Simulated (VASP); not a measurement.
# As in VASP: single point with PBEsol+D4

Aim: the single point of As with PBEsol+D4.

Program: VASP 6.6.1. These are calculated values, not measurements. Logs are shortened: lines on timing, memory, paths and dates and some standing lists are left out, and cuts for length are marked.

### 1 The cell of the first run

The cell holds a slab with vacuum, 2 atoms: a = 3.494 Å, b = 3.494 Å, c = 23.220 Å, α = 90.00°, β = 90.00°, γ = 120.00°.

### 2 Single point, PBEsol+D4

INCAR reads:

```
SYSTEM = As
PREC = Accurate
ENCUT = 400
EDIFF = 1E-6
ISMEAR = 0
SIGMA = 0.04
LREAL = .FALSE.
LASPH = .TRUE.
NELM = 120
ALGO = Normal
ISIF = 2
LWAVE = .FALSE.
LCHARG = .FALSE.
LDIPOL = .TRUE.
IDIPOL = 3
DIPOL = 0.5 0.5 0.639
GGA = PS
IVDW = 13
NBANDS = 12
GGA_COMPAT = .FALSE.
NELMDL = -8
```

KPOINTS reads:

```
regular mesh
0
G
  12 12 1
  0 0 0
```

POSCAR reads:

```
As
1.0
    3.4939529630      0.0000000000      0.0000000000
   -1.7469764815      3.0258520256      0.0000000000
    0.0000000000      0.0000000000     23.2200000000
As
2
Direct
    0.3333333333      0.6666666667      0.6090011230
    0.0000000000      0.0000000000      0.6693188301
```

Potentials or basis: VASP PAW PBE potentials, release 64 (As).

The run is started by

```bash
$ cat potpaw_PBE.64/As/POTCAR > POTCAR
$ mpirun -np 1 vasp_std > vasp.out
```

OUTCAR:

```text
SYSTEM = As
   PREC = Accurate
   ENCUT = 400
   EDIFF = 1E-6
   ISMEAR = 0
   LREAL = .FALSE.
   LASPH = .TRUE.
   NELM = 120
   ISIF = 2
   GGA = PS
   IVDW = 13
   NELMDL = -8

 ion  position               nearest neighbor table
   1  0.333  0.667  0.609-   2 2.46   2 2.46   2 2.46
   2  0.000  0.000  0.669-   1 2.46   1 2.46   1 2.46

  LATTYP: Found a hexagonal cell.
 ALAT       =     3.4939529630
 C/A-ratio  =     6.6457677725

  Lattice vectors:

 A1 = (   3.4939529630,   0.0000000000,   0.0000000000)
 A2 = (  -1.7469764815,   3.0258520256,   0.0000000000)
 A3 = (   0.0000000000,   0.0000000000,  23.2200000000)

Analysis of symmetry for initial positions (statically):
=====================================================================
 Subroutine PRICEL returns:
 Original cell was already a primitive cell.

 Routine SETGRP: Setting up the symmetry group for a
 hexagonal supercell.

 Subroutine GETGRP returns: Found 12 space group operations
 (whereof  6 operations were pure point group operations)
 out of a pool of 24 trial point group operations.

The static configuration has the point symmetry C_3v.
 The point group associated with its full space group is D_3d.

Analysis of symmetry for dynamics (positions and initial velocities):
=====================================================================
 Subroutine PRICEL returns:
 Original cell was already a primitive cell.

 Routine SETGRP: Setting up the symmetry group for a
 hexagonal supercell.

 Subroutine GETGRP returns: Found 12 space group operations
 (whereof  6 operations were pure point group operations)
 out of a pool of 24 trial point group operations.

The dynamic configuration has the point symmetry C_3v.
 The point group associated with its full space group is D_3d.

 Subroutine INISYM returns: Found 12 space group operations
 (whereof  6 operations are pure point group operations),
 and found     1 'primitive' translations

----------------------------------------------------------------------------------------

                                     Primitive cell

  volume of cell :     245.4861

  direct lattice vectors                    reciprocal lattice vectors
     3.493952963  0.000000000  0.000000000     0.286208776  0.165242714  0.000000000
    -1.746976481  3.025852026  0.000000000     0.000000000  0.330485427  0.000000000
     0.000000000  0.000000000 23.220000000     0.000000000  0.000000000  0.043066322

[... 93 lines left out ...]
   EFERMI_NEDOS =   21; number of points for ismear=-14 and -15
   IALGO  =     38    algorithm
   IMIX   =      4    mixing-type and parameters
     AMIX     =   0.40;   BMIX     =  1.00
     AMIX_MAG =   1.60;   BMIX_MAG =  1.00
  volume/ion in A,a.u.               =     122.74       828.31
  Fermi-wavevector in a.u.,A,eV,Ry     =   0.563291  1.064465  4.317078  0.317296
  Thomas-Fermi vector in A             =   1.600369
   LORBIT       =      0    0 simple, 1 ext, 2 COOP (PROOUT), +10 PAW based schemes
   GGA     = PS    functional components
   LHFCALC =     F    Hartree Fock is set to
   AEXX    =    0.0000 exact exchange contribution
   IVDW    =    13    specifies the selected vdW correction
   LEPSILON=     F    determine dielectric tensor
   LRPA    =     F    only Hartree local field effects (RPA)
 non-spin polarized calculation
 Gauss-broadening in eV      SIGMA  =   0.04
  energy-cutoff  :      400.00
  volume of cell :      245.49
 maximum number of plane-waves:      4480
 NGX is ok and might be reduce to    24

 dipolmoment           0.000000      0.000000     -0.000000 electrons x Angstroem

 number of electron      10.0000003 magnetization

 dipolmoment           0.000000      0.000000      0.000002 electrons x Angstroem

 Free energy of the ion-electron system (eV)
  ---------------------------------------------------
  ext. energy  EPLUGINS =         0.00000000
  ---------------------------------------------------
  free energy    TOTEN  =        -9.99943103 eV

  energy without entropy =       -9.99943103  energy(sigma->0) =       -9.99943103

 E-fermi :  -3.2534     XC(G=0):  -2.3148

 val. band max:       -3.4384980034   @ k =   0.0000   0.0000   0.0000
 cond. band min:      -2.1036138894   @ k =   0.3333   0.0000   0.0000
 fundamental gap:      1.3348841140
 Fermi energy:        -3.2534311399

 k-point     1 :       0.0000    0.0000    0.0000
  band No.  band energies     occupation
      1     -17.6717      2.00000
      2     -11.0254      2.00000
      3      -4.4807      2.00000
      4      -3.4385      2.00000
      5      -3.4385      2.00000
      6      -1.2212      0.00000
      7       0.1161      0.00000
      8       0.1161      0.00000
      9       1.2282      0.00000
     10       1.4796      0.00000
     11       2.0080      0.00000
     12       2.3763      0.00000
[... 256 lines left out ...]
 k-point    19 :       0.3333    0.3333    0.0000
  band No.  band energies     occupation
      1     -13.7430      2.00000
      2     -13.7430      2.00000
      3      -8.4078      2.00000
      4      -5.7938      2.00000
      5      -5.7938      2.00000
      6      -1.9008      0.00000
      7       1.0052      0.00000
      8       1.0052      0.00000
      9       4.4870      0.00000
     10       5.6975      0.00000
     11       5.6975      0.00000
     12       6.3805      0.00000

------------------------ aborting loop because EDIFF is reached ----------------------------------------

 vacuum level on the upper side and lower side of the slab       (xc-potential included)        -0.008        -0.008

  DFT-D4 for vdW energy calculation

  Edisp (eV):   -0.24179

  FORCE on cell =-STRESS in cart. coord.  units (eV):
  Direction    XX          YY          ZZ          XY          YZ          ZX
  --------------------------------------------------------------------------------------
  -------------------------------------------------------------------------------------
  Total       0.54993     0.54993     0.20745     0.00000     0.00000    -0.00000
  in kB       3.58918     3.58918     1.35393     0.00000     0.00000    -0.00000
  external pressure =        2.84 kB  Pullay stress =        0.00 kB

 VOLUME and BASIS-vectors are now :
 -----------------------------------------------------------------------------
  energy-cutoff  :      400.00
  volume of cell :      245.49
      direct lattice vectors                 reciprocal lattice vectors
     3.493952963  0.000000000  0.000000000     0.286208776  0.165242714  0.000000000
    -1.746976481  3.025852026  0.000000000     0.000000000  0.330485427  0.000000000
     0.000000000  0.000000000 23.220000000     0.000000000  0.000000000  0.043066322

 POSITION                                       TOTAL-FORCE (eV/Angst)
 -----------------------------------------------------------------------------------
     -0.00000      2.01723     14.14101        -0.000000      0.000000     -0.152456
      0.00000      0.00000     15.54158         0.000000     -0.000000      0.152456
 -----------------------------------------------------------------------------------
    total drift:                                0.000000     -0.000000      0.000017

  FREE ENERGIE OF THE ION-ELECTRON SYSTEM (eV)
  ---------------------------------------------------
  free  energy   TOTEN  =       -10.2412185583 eV

  energy  without entropy=      -10.2412185583  energy(sigma->0) =      -10.24121856

 vacuum level on the upper side and lower side of the slab         1.693         1.694
```

stdout:

```text
POSCAR found type information on POSCAR As
 POSCAR found :  1 types and       2 ions
 scaLAPACK will be used
 -----------------------------------------------------------------------------
|                                                                             |
|                                                                             |
|     You enforced a specific xc type in the INCAR file but a different       |
|     I HOPE YOU KNOW WHAT YOU ARE DOING!                                     |
|                                                                             |
 -----------------------------------------------------------------------------

 LDA part: xc-table for (Slater+PW92), standard interpolation
 POSCAR, INCAR and KPOINTS ok, starting setup
 FFT: planning ... GRIDC
 FFT: planning ... GRID_SOFT
 FFT: planning ... GRID
 WAVECAR not read
 entering main loop
```

Wall time 78 s (1 thread of Intel Xeon 8481C, shared host); peak memory 0.27 GiB.

Results:

```yaml
Free_energy: -10.2412 eV
Largest_force: 0.152 eV/Å
Band_gap_on_the_k_mesh: 1.33 eV (least direct gap 2.22 eV)
Dispersion_energy_per_atom: -0.121 eV
```

Forces on the atoms (eV/Å):
```
As   0.000  0.000 -0.152
As   0.000  0.000  0.152
```

Caveat: the PAW data sets were made with another functional, which shifts forces and pressure a little.
